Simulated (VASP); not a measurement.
Set up this calculation in VASP 6.6.1, as the native input.

* Task: single point
* Functional: PBEsol
* Potentials or basis: VASP PAW PBE potentials, release 64 (Ca_sv)
* Cutoff: 500 eV
* k mesh: 12 × 12 × 12
* Occupations: fermi-dirac, width 0.08 eV
* Spin: no spin polarisation
* Dipole correction: no
* Further INCAR settings: ALGO = Normal; EDIFF = 1e-06; NBANDS = 11

The structure of Ca lies in POSCAR:

```
Ca
1.0
    2.7278273901      2.7278273901      0.0000000000
   -2.7278273901      2.7278273901      0.0000000000
    0.0000000000      2.7278273901      2.7278273901
Ca
1
Direct
    0.0000000000      0.0000000000      0.0000000000
```

One way to write it, as run:

INCAR

```
PREC = Accurate ; ENCUT = 500
EDIFF = 1E-6 ; ISMEAR = -1
SIGMA = 0.08 ; LREAL = False
LASPH = True ; NELM = 120
ALGO = Normal ; ISIF = 2
LWAVE = False ; LCHARG = True
GGA = PS ; LELF = True
LVHAR = True ; NBANDS = 11
GGA_COMPAT = False
```

KPOINTS

```
regular mesh
0
Gamma
  12 12 12
```

Potentials or basis: VASP PAW PBE potentials, release 64 (Ca_sv).

Command:

```bash
$ cat potpaw_PBE.64/Ca_sv/POTCAR > POTCAR
$ mpirun -np 1 vasp_std > vasp.out
```

It gave:

```
Pressure               : 0.0 GPa
Band gap on the k mesh : zero (bands 5 and 6 overlap by 0.30 eV)
```

Caveat: the PAW data sets were made with another functional, which shifts forces and pressure a little.

Wall time 21 s on 1 thread of Intel(R) Xeon(R) Processor (Emerald Rapids), on a shared host, peak memory 0.17 GiB.
